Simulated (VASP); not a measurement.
# MnF2 (P4_2/mnm) in VASP: further runs

MnF2 is run at these levels: PBEsol, LDA; tasks: single point.

All numbers are computed with VASP 6.6.1; they aren't measurements. Logs are shortened: lines on timing, memory, paths and dates and some standing lists are left out, and cuts for length are marked.

### 1 The cell of the first run

Symmetry: P4_2/mnm, No. 136, tetragonal system. Conventional cell: a = 4.874 Å, b = 4.874 Å, c = 3.311 Å, α = 90.00°, β = 90.00°, γ = 90.00°. Within 2.8 Å of Mn (site symmetry mmm) lie 6 F at 2.10 to 2.13 Å. F (site symmetry m2m) has 3 Mn at 2.10 to 2.13 Å and 1 F at 2.68 Å within 2.8 Å.

### 2 Single point, PBEsol

The input, INCAR:

```
SYSTEM = MnF2
ALGO = Normal
EDIFF = 1E-7
ENCUT = 520
GGA = PS
ISIF = 2
ISMEAR = -1
LASPH = .True.
LCHARG = .False.
LREAL = .False.
LWAVE = .False.
NBANDS = 36
NELM = 60
PREC = Accurate
SIGMA = 0.05
```

The input, KPOINTS:

```
k-points
0
Gamma
  6 6 8
  0 0 0
```

The input, POSCAR:

```
MnF2
1.0
    4.8738000000      0.0000000000      0.0000000000
    0.0000000000      4.8738000000      0.0000000000
    0.0000000000      0.0000000000      3.3107000000
Mn F
2 4
Direct
    0.5000000000      0.5000000000      0.5000000000
    0.0000000000      0.0000000000      0.0000000000
    0.8053000000      0.1947000000      0.5000000000
    0.6947000000      0.6947000000      0.0000000000
    0.1947000000      0.8053000000      0.5000000000
    0.3053000000      0.3053000000      0.0000000000
```

Potentials or basis: VASP PAW PBE potentials, release 64 (Mn_pv, F).

The run is started by

```console
$ cat potpaw_PBE.64/Mn_pv/POTCAR potpaw_PBE.64/F/POTCAR > POTCAR
$ mpirun -np 1 vasp_std > vasp.out
```

OUTCAR:

```text
SYSTEM = MnF2
   EDIFF = 1E-7
   ENCUT = 520
   GGA = PS
   ISIF = 2
   ISMEAR = -1
   LASPH = .True.
   LREAL = .False.
   NELM = 60
   PREC = Accurate

 ion  position               nearest neighbor table
   1  0.500  0.500  0.500-   3 2.10   5 2.10   4 2.13   6 2.13   4 2.13   6 2.13
   2  0.000  0.000  0.000-   4 2.10   6 2.10   5 2.13   3 2.13   3 2.13   5 2.13
   3  0.805  0.195  0.500-   1 2.10   2 2.13   2 2.13
   4  0.695  0.695  0.000-   2 2.10   1 2.13   1 2.13
   5  0.195  0.805  0.500-   1 2.10   2 2.13   2 2.13
   6  0.305  0.305  0.000-   2 2.10   1 2.13   1 2.13

  LATTYP: Found a simple tetragonal cell.
 ALAT       =     4.8738000000
 C/A-ratio  =     0.6792851574

  Lattice vectors:

 A1 = (   4.8738000000,   0.0000000000,   0.0000000000)
 A2 = (   0.0000000000,   4.8738000000,   0.0000000000)
 A3 = (   0.0000000000,   0.0000000000,   3.3107000000)

Analysis of symmetry for initial positions (statically):
=====================================================================
 Subroutine PRICEL returns:
 Original cell was already a primitive cell.

 Routine SETGRP: Setting up the symmetry group for a
 simple tetragonal supercell.

 Subroutine GETGRP returns: Found 16 space group operations
 (whereof  8 operations were pure point group operations)
 out of a pool of 16 trial point group operations.

The static configuration has the point symmetry D_2h.
 The point group associated with its full space group is D_4h.

Analysis of symmetry for dynamics (positions and initial velocities):
=====================================================================
 Subroutine PRICEL returns:
 Original cell was already a primitive cell.

 Routine SETGRP: Setting up the symmetry group for a
 simple tetragonal supercell.

 Subroutine GETGRP returns: Found 16 space group operations
 (whereof  8 operations were pure point group operations)
 out of a pool of 16 trial point group operations.

The dynamic configuration has the point symmetry D_2h.
 The point group associated with its full space group is D_4h.

 Subroutine INISYM returns: Found 16 space group operations
 (whereof  8 operations are pure point group operations),
 and found     1 'primitive' translations

----------------------------------------------------------------------------------------

                                     Primitive cell

  volume of cell :      78.6421

  direct lattice vectors                    reciprocal lattice vectors
     4.873800000  0.000000000  0.000000000     0.205178711  0.000000000  0.000000000
     0.000000000  4.873800000  0.000000000     0.000000000  0.205178711  0.000000000
     0.000000000  0.000000000  3.310700000     0.000000000  0.000000000  0.302050926

  length of vectors
     4.873800000  4.873800000  3.310700000     0.205178711  0.205178711  0.302050926

  position of ions in fractional coordinates (direct lattice)
     0.500000000  0.500000000  0.500000000
     0.000000000  0.000000000  0.000000000
     0.805300000  0.194700000  0.500000000
     0.694700000  0.694700000  0.000000000
     0.194700000  0.805300000  0.500000000
     0.305300000  0.305300000  0.000000000

  ion indices of the primitive-cell ions
   primitive index   ion index
                 1           1
                 2           2
                 3           3
                 4           4
                 5           5
                 6           6

----------------------------------------------------------------------------------------

 KPOINTS: k-points

Automatic generation of k-mesh.
 Grid dimensions read from file:
 generate k-points for:    6    6    8

 Generating k-lattice:

  Cartesian coordinates                     Fractional coordinates (reciprocal lattice)
     0.034196452  0.000000000  0.000000000     0.166666667  0.000000000  0.000000000
     0.000000000  0.034196452  0.000000000     0.000000000  0.166666667  0.000000000
     0.000000000  0.000000000  0.037756366     0.000000000  0.000000000  0.125000000

  Length of vectors
     0.034196452  0.034196452  0.037756366

  Shift w.r.t. Gamma in fractional coordinates (k-lattice)
     0.000000000  0.000000000  0.000000000

 Subroutine IBZKPT returns following result:
 ===========================================

 Found     50 irreducible k-points:

 Following reciprocal coordinates:
            Coordinates               Weight
  0.000000  0.000000  0.000000      1.000000
  0.166667  0.000000  0.000000      4.000000
  0.333333  0.000000  0.000000      4.000000
  0.500000  0.000000  0.000000      2.000000
  0.166667  0.166667  0.000000      4.000000
  0.333333  0.166667  0.000000      8.000000
[... 16 lines left out ...]
  0.333333  0.000000  0.250000      8.000000
  0.500000  0.000000  0.250000      4.000000
 [... further k-points ...]
   k-points           NKPTS =     50   k-points in BZ     NKDIM =     50   number of bands    NBANDS=     36
   number of dos      NEDOS =    301   number of ions     NIONS =      6
   total plane-waves  NPLWV =  36288
   dimension x,y,z NGX =    36 NGY =   36 NGZ =   28
   dimension x,y,z NGXF=    72 NGYF=   72 NGZF=   56
   ions per type =               2   4
   NGX,Y,Z   is equivalent  to a cutoff of  12.28, 12.28, 14.06 a.u.
   NGXF,Y,Z  is equivalent  to a cutoff of  24.56, 24.56, 28.12 a.u.
 SYSTEM =  MnF2
   PREC   = accura    normal or accurate (medium, high low for compatibility)
   ISTART =      0    job   : 0-new  1-cont  2-samecut
   ICHARG =      2    charge: 1-file 2-atom 10-const
   ISPIN  =      1    spin polarized calculation?
   LNONCOLLINEAR =      F non collinear calculations
   LSORBIT =      F    spin-orbit coupling
   LASPH  =      T    aspherical Exc in radial PAW
   ENCUT  =  520.0 eV  38.22 Ry    6.18 a.u.   9.06  9.06  6.16*2*pi/ulx,y,z
   NELM   =     60;   NELMIN=  2; NELMDL= -5     # of ELM steps
   EDIFF  = 0.1E-06   stopping-criterion for ELM
   LREAL  =      F    real-space projection
   EDIFFG = 0.1E-05   stopping-criterion for IOM
   NSW    =      0    number of steps for IOM
   IBRION =     -1    ionic relax: 0-MD 1-quasi-New 2-CG
   NFREE  =      0    steps in history (QN), initial steepest desc. (CG)
   ISIF   =      2    stress and relaxation
   ISYM   =      2    0-nonsym 1-usesym 2-fastsym
   POTIM  = 0.5000    time-step for ionic-motion
   TEBEG  =    0.0;   TEEND  =   0.0 temperature during run
   PSTRESS=    0.0 pullay stress
   NELECT =      54.0000    total number of electrons
   NUPDOWN=      -1.0000    fix difference up-down
   EMIN   =  10.00;   EMAX   =-10.00  energy-range for DOS
   EFERMI =   0.00;   METHOD = LEGACY
   ISMEAR =    -1;   SIGMA  =   0.05  broadening in eV -4-tet -1-fermi 0-gaus
   EFERMI_NEDOS =   21; number of points for ismear=-14 and -15
   IALGO  =     38    algorithm
   IMIX   =      4    mixing-type and parameters
     AMIX     =   0.40;   BMIX     =  1.00
     AMIX_MAG =   1.60;   BMIX_MAG =  1.00
  volume/ion in A,a.u.               =      13.11        88.45
  Fermi-wavevector in a.u.,A,eV,Ry     =   1.444290  2.729312 28.381385  2.085973
  Thomas-Fermi vector in A             =   2.562601
   LORBIT       =      0    0 simple, 1 ext, 2 COOP (PROOUT), +10 PAW based schemes
   GGA     = PS    functional components
   LHFCALC =     F    Hartree Fock is set to
   AEXX    =    0.0000 exact exchange contribution
   IVDW    =     0    specifies the selected vdW correction
   LEPSILON=     F    determine dielectric tensor
   LRPA    =     F    only Hartree local field effects (RPA)
 non-spin polarized calculation
  energy-cutoff  :      520.00
  volume of cell :       78.64
 maximum number of plane-waves:      2144
   NGX = 19   NGY = 19   NGZ = 13

 number of electron      54.0000047 magnetization

 Free energy of the ion-electron system (eV)
  ---------------------------------------------------
  ext. energy  EPLUGINS =         0.00000000
  ---------------------------------------------------
  free energy    TOTEN  =       -34.71345545 eV

  energy without entropy =      -34.57105237  energy(sigma->0) =      -34.64225391

 E-fermi :   3.0922     XC(G=0): -10.1213

 val. band max:        3.0912470004   @ k =   0.3333   0.1667   0.5000
 cond. band min:       3.1007309059   @ k =   0.3333   0.0000   0.3750
 fundamental gap:      0.0094839055
 Fermi energy:         3.0922214416

 k-point     1 :       0.0000    0.0000    0.0000
  band No.  band energies     occupation
      1     -44.8106      2.00000
      2     -44.8106      2.00000
      3     -44.7440      2.00000
      4     -44.7418      2.00000
      5     -44.7121      2.00000
      6     -44.7121      2.00000
[... 28 lines left out ...]
     35       9.8968      0.00000
     36      11.5008      0.00000

 k-point     2 :       0.1667    0.0000    0.0000
  band No.  band energies     occupation
      1     -44.8106      2.00000
      2     -44.8106      2.00000
      3     -44.7438      2.00000
      4     -44.7419      2.00000
      5     -44.7121      2.00000
      6     -44.7121      2.00000
[... 28 lines left out ...]
     35      10.0964      0.00000
     36      11.7182      0.00000

 k-point     3 :       0.3333    0.0000    0.0000
  band No.  band energies     occupation
      1     -44.8105      2.00000
      2     -44.8105      2.00000
      3     -44.7434      2.00000
      4     -44.7423      2.00000
      5     -44.7122      2.00000
      6     -44.7122      2.00000
[... 28 lines left out ...]
     35      10.6411      0.00000
     36      11.7304      0.00000
[... 742 lines left out ...]
 k-point    23 :       0.3333    0.0000    0.2500
  band No.  band energies     occupation
      1     -44.8098      2.00000
      2     -44.8098      2.00000
      3     -44.7555      2.00000
      4     -44.7548      2.00000
      5     -44.7101      2.00000
      6     -44.7101      2.00000
[... 28 lines left out ...]
     35      11.7970      0.00000
     36      11.9640      0.00000

 k-point    24 :       0.5000    0.0000    0.2500
  band No.  band energies     occupation
      1     -44.8098      2.00000
      2     -44.8098      2.00000
      3     -44.7551      2.00000
      4     -44.7551      2.00000
      5     -44.7101      2.00000
      6     -44.7101      2.00000
[... 28 lines left out ...]
     35      12.0810      0.00000
     36      12.0810      0.00000

 [... further k-points ...]
[... 5 lines left out ...]
  --------------------------------------------------------------------------------------
  -------------------------------------------------------------------------------------
  Total       -9.2747974     -9.2747974    -12.0147796      0.0000000      0.0000000      0.0000000
  in kB     -188.9556037   -188.9556037   -244.7773075      0.0000000      0.0000000      0.0000000
  external PRESSURE =    -207.5628383 kB  Pullay stress =       0.0000000 kB

 VOLUME and BASIS-vectors are now :
 -----------------------------------------------------------------------------
  energy-cutoff  :      520.00
  volume of cell :       78.64
      direct lattice vectors                 reciprocal lattice vectors
     4.873800000  0.000000000  0.000000000     0.205178711  0.000000000  0.000000000
     0.000000000  4.873800000  0.000000000     0.000000000  0.205178711  0.000000000
     0.000000000  0.000000000  3.310700000     0.000000000  0.000000000  0.302050926

 POSITION                                       TOTAL-FORCE (eV/Angst)
 -----------------------------------------------------------------------------------
      2.43690      2.43690      1.65535         0.000000     -0.000000     -0.000000
      0.00000      0.00000      0.00000         0.000000     -0.000000     -0.000000
      3.92487      0.94893      1.65535         0.050565     -0.050565     -0.000000
      3.38583      3.38583      0.00000        -0.050565     -0.050565      0.000000
      0.94893      3.92487      1.65535        -0.050565      0.050565     -0.000000
      1.48797      1.48797      0.00000         0.050565      0.050565     -0.000000
 -----------------------------------------------------------------------------------
    total drift:                                0.000000      0.000000      0.000000

  FREE ENERGIE OF THE ION-ELECTRON SYSTEM (eV)
  ---------------------------------------------------
  free  energy   TOTEN  =       -34.7134554506 eV

  energy  without entropy=      -34.5710523742  energy(sigma->0) =      -34.64225391
```

Wall time 2.3 min (1 thread of AMD EPYC 7R13 (Zen 3), shared host); peak memory 0.21 GiB.

Results:

```yaml
Free_energy: -34.7135 eV
Pressure: -20.8 GPa
Largest_force: 0.072 eV/Å
Band_gap_on_the_k_mesh: zero (band 27 reaches 3.14 eV, above the bottom of band 28 at 2.95 eV)
```

Forces in eV/Å, atoms in the order of the input:
```
Mn   0.000  0.000  0.000
Mn   0.000  0.000  0.000
F    0.051 -0.051  0.000
F   -0.051 -0.051  0.000
F   -0.051  0.051  0.000
F    0.051  0.051  0.000
```

Stress tensor (GPa, compression positive):
```
-18.90   0.00   0.00
  0.00 -18.90   0.00
  0.00   0.00 -24.48
```

Caveat: the PAW data sets were made with another functional, which shifts forces and pressure a little; the run has no spin polarisation; semilocal functionals often make such compounds metallic where correlation or magnetic order opens a gap, which also shifts bond lengths.

### 3 Single point, LDA, collinear spin, ferromagnetic start

The input, INCAR:

```
ALGO     = Normal         # electronic algorithm
EDIFF    = 1E-6           # SCF threshold, eV
ENCUT    = 520            # plane-wave cutoff, eV
ISIF     = 2              # what is computed and relaxed
ISMEAR   = -1             # smearing method
ISPIN    = 2              # spin polarisation
LASPH    = T              # aspherical terms in the spheres
LCHARG   = F              # write CHGCAR
LMAXMIX  = 4              # l up to which the mixer works
LORBIT   = 11             # projections on sites
LREAL    = F              # projectors in reciprocal space
LWAVE    = F              # write WAVECAR
MAGMOM   = 4 4 0 0 0 0    # initial moments
NBANDS   = 40             # bands
NELM     = 150            # most SCF steps
PREC     = Accurate       # precision mode
SIGMA    = 0.1            # smearing width, eV
```

The input, KPOINTS:

```
k-points
0
Gamma
  6 6 9
```

POSCAR is that of step 2.

Potentials or basis: VASP PAW LDA potentials, release 64 (Mn_pv, F).

The run is started by

```console
$ cat potpaw_LDA.64/Mn_pv/POTCAR potpaw_LDA.64/F/POTCAR > POTCAR
$ mpirun -np 1 vasp_std > vasp.out
```

It took 5.3 min on 1 thread of Intel Xeon 8259CL, shared host; peak memory 0.31 GiB.

Results (log left out):

```
Free energy                                           : -41.6547 eV
Pressure                                              : -5.6 GPa
Largest force                                         : 0.042 eV/Å
Band gap on the k mesh                                : 0.79 eV, direct
Net moment                                            : 10.00 μB per cell
Site moments                                          : Mn +4.55; F +0.10 μB
Valence electrons inside the program's atomic spheres : Mn 11.28; F 6.06
```

Forces on the atoms (eV/Å):
```
Mn   0.000  0.000  0.000
Mn   0.000  0.000  0.000
F    0.030 -0.030  0.000
F   -0.030 -0.030  0.000
F   -0.030  0.030  0.000
F    0.030  0.030  0.000
```

Stress tensor (GPa, compression positive):
```
-5.24  0.00  0.00
 0.00 -5.24  0.00
 0.00  0.00 -6.37
```

Levels at points of the mesh, in eV from the valence-band top:
Spin up:
| k point | band 30 | band 31 | band 32 | band 33 | band 34 | band 35 |
| --- | --- | --- | --- | --- | --- | --- |
| (0.00, 0.00, 0.00) | -0.56 | -0.56 | 0.00 | 0.79 | 6.06 | 6.06 |
| (0.50, 0.00, 0.00) | -0.82 | -0.68 | -0.68 | 3.14 | 3.14 | 7.40 |
| (0.50, 0.50, 0.00) | -1.12 | -0.56 | -0.56 | 4.70 | 4.70 | 5.12 |
Spin down:
```
           k point  band 19  band 20  band 21  band 22  band 23  band 24  band 25  band 26
(0.00, 0.00, 0.00)    -5.20    -4.80    -4.80    -4.50     1.17     1.20     1.61     1.69
(0.50, 0.00, 0.00)    -5.61    -5.61    -4.84    -4.84     1.38     1.38     1.81     1.81
(0.50, 0.50, 0.00)    -5.26    -5.26    -5.18    -5.18     1.27     1.27     1.70     1.70
```

Caveat: only a ferromagnetic start was run, and an antiferromagnetic order may lie lower in energy.
